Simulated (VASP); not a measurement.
A run of VASP 6.6.1:

The input INCAR:

```
SYSTEM = MoS2
PREC = Accurate ; ENCUT = 520
EDIFF = 1E-7 ; ISMEAR = 0
SIGMA = 0.05 ; LREAL = Auto
LASPH = .True. ; NELM = 100
ALGO = Normal ; ISIF = 2
LWAVE = .False. ; LCHARG = .True.
LDIPOL = .True. ; IDIPOL = 3
DIPOL = 0.5 0.5 0.397 ; GGA = PE
IVDW = 12 ; LELF = .True.
LVHAR = .True. ; LVACPOTAV = .True.
NBANDS = 136 ; NCORE = 4
```

Contents of KPOINTS:

```
regular mesh
0
Gamma
  2 2 1
  0 0 0
```

File POSCAR:

```
MoS2
1.0
    9.4588462609      0.0000000000      0.0000000000
   -4.7294231304      8.1916011524      0.0000000000
    0.0000000000      0.0000000000     24.0877324131
S Mo
18 9
Direct
    0.4444444444      0.2222222222      0.3321192656
    0.4444444444      0.5555555556      0.3321192656
    0.4444444444      0.8888888889      0.3321192656
    0.7777777778      0.2222222222      0.3321192656
    0.7777777778      0.5555555556      0.3321192656
    0.7777777778      0.8888888889      0.3321192656
    0.1111111111      0.2222222222      0.3321192656
    0.1111111111      0.5555555556      0.3321192656
    0.1111111111      0.8888888889      0.3321192656
    0.4445229561      0.2222096286      0.4623075915
    0.4449958871      0.5560357059      0.4621873900
    0.4444550363      0.8887929855      0.4623800308
    0.7777657769      0.2221896266      0.4623663835
    0.7776560908      0.5554990489      0.4623830756
    0.7776608444      0.8888375203      0.4623545579
    0.1109475700      0.2217719095      0.4621198043
    0.1109090020      0.5558059479      0.4622021646
    0.1111423374      0.8889145924      0.4623264404
    0.2223746170      0.1110204842      0.3971400611
    0.2223569532      0.4446240817      0.3972547309
    0.2223018805      0.7778958288      0.3972014177
    0.5555425092      0.1110384795      0.3972326153
    0.5555387679      0.4444498813      0.3972476714
    0.5555528945      0.7778261148      0.3971634457
    0.8887143250      0.1110126755      0.3971954841
    0.8887470419      0.4443887154      0.3972001931
    0.8888264381      0.7777350987      0.3972503198
```

Potentials or basis: VASP PAW PBE potentials, release 64 (S, Mo_sv).

The run is started by

```console
$ cat potpaw_PBE.64/S/POTCAR potpaw_PBE.64/Mo_sv/POTCAR > POTCAR
$ mpirun -np 4 vasp_std > vasp.out
```

Hardware: 4 MPI ranks on AMD EPYC 9755 128-Core Processor (shared host).

Task: How long does it take, and how much memory?

Result: Wall time 27 min on 4 MPI ranks on AMD EPYC 9755 128-Core Processor, on a shared host, peak memory 0.56 GiB a rank. Counts: scf iterations 32, k points 4.
